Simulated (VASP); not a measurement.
# Si in VASP: notebook, part 2 of 3

VASP 6.6.1.

## 3. Single point, PBE+D3(BJ)

This run uses another cell than the first one.

The input, INCAR:

```
SYSTEM = Si
  PREC = Accurate
  ENCUT = 400
  EDIFF = 1E-6
  ISMEAR = 0
  SIGMA = 0.1
  LREAL = .FALSE.
  LASPH = .TRUE.
  NELM = 120
  ALGO = Normal
  ISIF = 2
  LWAVE = .FALSE.
  LCHARG = .FALSE.
  LDIPOL = .TRUE.
  IDIPOL = 3
  DIPOL = 0.5 0.5 0.500
  GGA = PE
  IVDW = 12
  NBANDS = 11
  GGA_COMPAT = .FALSE.
  NELMDL = -8
```

The input, KPOINTS:

```
regular mesh
0
G
  15 15 1
  0 0 0
```

The input, POSCAR:

```
Si
1.0
    3.7300000000      0.0000000000      0.0000000000
   -1.8650000000      3.2302747561      0.0000000000
    0.0000000000      0.0000000000     28.0000000000
Si
2
Direct
    0.3333333333      0.6666666667      0.5000000000
    0.6666666667      0.3333333333      0.5000000000
```

Potentials or basis: VASP PAW PBE potentials, release 64 (Si).

Launch:

```
> cat potpaw_PBE.64/Si/POTCAR > POTCAR
> mpirun -np 1 vasp_std > vasp.out
```

OUTCAR:

```text
SYSTEM = Si
   PREC = Accurate
   ENCUT = 400
   EDIFF = 1E-6
   ISMEAR = 0
   LREAL = .FALSE.
   LASPH = .TRUE.
   NELM = 120
   ISIF = 2
   GGA = PE
   IVDW = 12
   NELMDL = -8
 IVDW          = 12

 ion  position               nearest neighbor table
   1  0.333  0.667  0.500-   2 2.15   2 2.15   2 2.15
   2  0.667  0.333  0.500-   1 2.15   1 2.15   1 2.15

  LATTYP: Found a hexagonal cell.
 ALAT       =     3.7300000000
 C/A-ratio  =     7.5067024129

  Lattice vectors:

 A1 = (   3.7300000000,   0.0000000000,   0.0000000000)
 A2 = (  -1.8650000000,   3.2302747561,   0.0000000000)
 A3 = (   0.0000000000,   0.0000000000,  28.0000000000)

Analysis of symmetry for initial positions (statically):
=====================================================================
 Subroutine PRICEL returns:
 Original cell was already a primitive cell.

 Routine SETGRP: Setting up the symmetry group for a
 hexagonal supercell.

 Subroutine GETGRP returns: Found 24 space group operations
 (whereof 24 operations were pure point group operations)
 out of a pool of 24 trial point group operations.

The static configuration has the point symmetry D_6h.

Analysis of symmetry for dynamics (positions and initial velocities):
=====================================================================
 Subroutine PRICEL returns:
 Original cell was already a primitive cell.

 Routine SETGRP: Setting up the symmetry group for a
 hexagonal supercell.

 Subroutine GETGRP returns: Found 24 space group operations
 (whereof 24 operations were pure point group operations)
 out of a pool of 24 trial point group operations.

The dynamic configuration has the point symmetry D_6h.

 Subroutine INISYM returns: Found 24 space group operations
 (whereof 24 operations are pure point group operations),
 and found     1 'primitive' translations

----------------------------------------------------------------------------------------

                                     Primitive cell

  volume of cell :     337.3699

  direct lattice vectors                    reciprocal lattice vectors
     3.730000000  0.000000000  0.000000000     0.268096515  0.154785595  0.000000000
    -1.865000000  3.230274756  0.000000000     0.000000000  0.309571190  0.000000000
     0.000000000  0.000000000 28.000000000     0.000000000  0.000000000  0.035714286

  length of vectors
     3.730000000  3.730000000 28.000000000     0.309571190  0.309571190  0.035714286

  position of ions in fractional coordinates (direct lattice)
     0.333333333  0.666666667  0.500000000
     0.666666667  0.333333333  0.500000000

  ion indices of the primitive-cell ions
   primitive index   ion index
                 1           1
                 2           2

----------------------------------------------------------------------------------------

 KPOINTS: regular mesh

Automatic generation of k-mesh.
 Grid dimensions read from file:
 generate k-points for:   15   15    1

 Generating k-lattice:

  Cartesian coordinates                     Fractional coordinates (reciprocal lattice)
     0.017873101  0.010319040  0.000000000     0.066666667  0.000000000  0.000000000
     0.000000000  0.020638079  0.000000000     0.000000000  0.066666667  0.000000000
     0.000000000  0.000000000  0.035714286     0.000000000  0.000000000  1.000000000

  Length of vectors
     0.020638079  0.020638079  0.035714286

[... 40 lines left out ...]
   ions per type =               2
   NGX,Y,Z   is equivalent  to a cutoff of  10.70, 10.70, 11.40 a.u.
   NGXF,Y,Z  is equivalent  to a cutoff of  21.39, 21.39, 22.80 a.u.
 SYSTEM =  Si
   PREC   = accura    normal or accurate (medium, high low for compatibility)
   ISTART =      0    job   : 0-new  1-cont  2-samecut
   ICHARG =      2    charge: 1-file 2-atom 10-const
   ISPIN  =      1    spin polarized calculation?
   LNONCOLLINEAR =      F non collinear calculations
   LSORBIT =      F    spin-orbit coupling
   LASPH  =      T    aspherical Exc in radial PAW
   ENCUT  =  400.0 eV  29.40 Ry    5.42 a.u.   6.08  6.08 45.66*2*pi/ulx,y,z
   NELM   =    120;   NELMIN=  2; NELMDL= -8     # of ELM steps
   EDIFF  = 0.1E-05   stopping-criterion for ELM
   LREAL  =      F    real-space projection
   EDIFFG = 0.1E-04   stopping-criterion for IOM
   NSW    =      0    number of steps for IOM
   IBRION =     -1    ionic relax: 0-MD 1-quasi-New 2-CG
   NFREE  =      0    steps in history (QN), initial steepest desc. (CG)
   ISIF   =      2    stress and relaxation
   ISYM   =      2    0-nonsym 1-usesym 2-fastsym
   POTIM  = 0.5000    time-step for ionic-motion
   TEBEG  =    0.0;   TEEND  =   0.0 temperature during run
   PSTRESS=    0.0 pullay stress
   NELECT =       8.0000    total number of electrons
   NUPDOWN=      -1.0000    fix difference up-down
   EMIN   =  10.00;   EMAX   =-10.00  energy-range for DOS
   EFERMI =   0.00;   METHOD = LEGACY
   ISMEAR =     0;   SIGMA  =   0.10  broadening in eV -4-tet -1-fermi 0-gaus
   EFERMI_NEDOS =   21; number of points for ismear=-14 and -15
   IALGO  =     38    algorithm
   IMIX   =      4    mixing-type and parameters
     AMIX     =   0.40;   BMIX     =  1.00
     AMIX_MAG =   1.60;   BMIX_MAG =  1.00
  volume/ion in A,a.u.               =     168.68      1138.34
  Fermi-wavevector in a.u.,A,eV,Ry     =   0.470330  0.888795  3.009749  0.221210
  Thomas-Fermi vector in A             =   1.462363
   LORBIT       =      0    0 simple, 1 ext, 2 COOP (PROOUT), +10 PAW based schemes
   GGA     = PE    functional components
   LHFCALC =     F    Hartree Fock is set to
   AEXX    =    0.0000 exact exchange contribution
   IVDW    =    12    specifies the selected vdW correction
   LEPSILON=     F    determine dielectric tensor
   LRPA    =     F    only Hartree local field effects (RPA)
 non-spin polarized calculation
 Gauss-broadening in eV      SIGMA  =   0.10
  energy-cutoff  :      400.00
  volume of cell :      337.37
 maximum number of plane-waves:      6210
   NGX = 13   NGY = 13   NGZ = 91

 number of electron       8.0000002 magnetization

 dipolmoment           0.000000      0.000000      0.000000 electrons x Angstroem

 Free energy of the ion-electron system (eV)
  ---------------------------------------------------
  ext. energy  EPLUGINS =         0.00000000
  ---------------------------------------------------
  free energy    TOTEN  =        -9.31075898 eV

  energy without entropy =       -9.30975597  energy(sigma->0) =       -9.31025748

 E-fermi :  -3.2630     XC(G=0):  -1.5713

 val. band max:       -3.2629927946   @ k =   0.3333   0.3333   0.0000
 cond. band min:      -3.2629927914   @ k =   0.3333   0.3333   0.0000
 fundamental gap:      0.0000000033
 Fermi energy:        -3.2629927930

 k-point     1 :       0.0000    0.0000    0.0000
  band No.  band energies     occupation
      1     -15.1766      2.00000
      2      -6.7184      2.00000
      3      -4.9346      2.00000
      4      -4.9346      2.00000
      5      -0.5506      0.00000
      6      -0.5134      0.00000
      7      -0.5134      0.00000
      8      -0.3192      0.00000
      9       0.9937      0.00000
     10       1.2617      0.00000
     11       1.6819      0.00000
[... 309 lines left out ...]
 k-point    24 :       0.4000    0.2000    0.0000
  band No.  band energies     occupation
      1     -12.3159      2.00000
      2     -11.0957      2.00000
      3      -7.9049      2.00000
      4      -3.9522      2.00000
      5      -2.7032      0.00000
      6       0.0543      0.00000
      7       1.3734      0.00000
      8       3.0194      0.00000
      9       3.4079      0.00000
     10       4.8165      0.00000
     11       4.9459      0.00000

 [... further k-points ...]

------------------------ aborting loop because EDIFF is reached ----------------------------------------

 vacuum level on the upper side and lower side of the slab       (xc-potential included)        -0.009        -0.009

 Edisp (eV)   -0.40520

 E8    (eV) :    -0.1805

  FORCE on cell =-STRESS in cart. coord.  units (eV):
  Direction    XX          YY          ZZ          XY          YZ          ZX
  --------------------------------------------------------------------------------------
  -------------------------------------------------------------------------------------
  Total       4.71891     4.71891    -0.00487     0.00000     0.00000     0.00000
  in kB      22.41021    22.41021    -0.02315     0.00000     0.00000     0.00000
  external pressure =       14.93 kB  Pullay stress =        0.00 kB

 VOLUME and BASIS-vectors are now :
 -----------------------------------------------------------------------------
  energy-cutoff  :      400.00
  volume of cell :      337.37
      direct lattice vectors                 reciprocal lattice vectors
     3.730000000  0.000000000  0.000000000     0.268096515  0.154785595  0.000000000
    -1.865000000  3.230274756  0.000000000     0.000000000  0.309571190  0.000000000
     0.000000000  0.000000000 28.000000000     0.000000000  0.000000000  0.035714286

 POSITION                                       TOTAL-FORCE (eV/Angst)
 -----------------------------------------------------------------------------------
     -0.00000      2.15352     14.00000         0.000000     -0.000000     -0.000000
      1.86500      1.07676     14.00000        -0.000000      0.000000      0.000000
 -----------------------------------------------------------------------------------
    total drift:                                0.000000     -0.000000     -0.000000

  FREE ENERGIE OF THE ION-ELECTRON SYSTEM (eV)
  ---------------------------------------------------
  free  energy   TOTEN  =        -9.7159602914 eV

  energy  without entropy=       -9.7149572877  energy(sigma->0) =       -9.71545879

 vacuum level on the upper side and lower side of the slab         1.244         1.244
```

stdout:

```text
POSCAR found type information on POSCAR Si
 POSCAR found :  1 types and       2 ions
 scaLAPACK will be used
 LDA part: xc-table for (Slater+PW92), standard interpolation
 POSCAR, INCAR and KPOINTS ok, starting setup
 FFT: planning ... GRIDC
 FFT: planning ... GRID_SOFT
 FFT: planning ... GRID
 WAVECAR not read
 entering main loop
```

It used 95 s of CPU time on 1 thread of Intel(R) Xeon(R) Processor (Emerald Rapids), with other jobs on the host.

Results:

| Property | Result |
| --- | --- |
| Free energy | -9.7160 eV |
| Band gap on the k mesh | zero (filled and empty bands touch) |
| Dispersion energy per atom | -0.203 eV |

Levels at points of the mesh, in eV from the Fermi level:
| k point | band 2 | band 3 | band 4 | band 5 | band 6 | band 7 |
| --- | --- | --- | --- | --- | --- | --- |
| (0.00, 0.00, 0.00) | -3.46 | -1.67 | -1.67 | 2.71 | 2.75 | 2.75 |

(Part 2 of 3 ends here.)
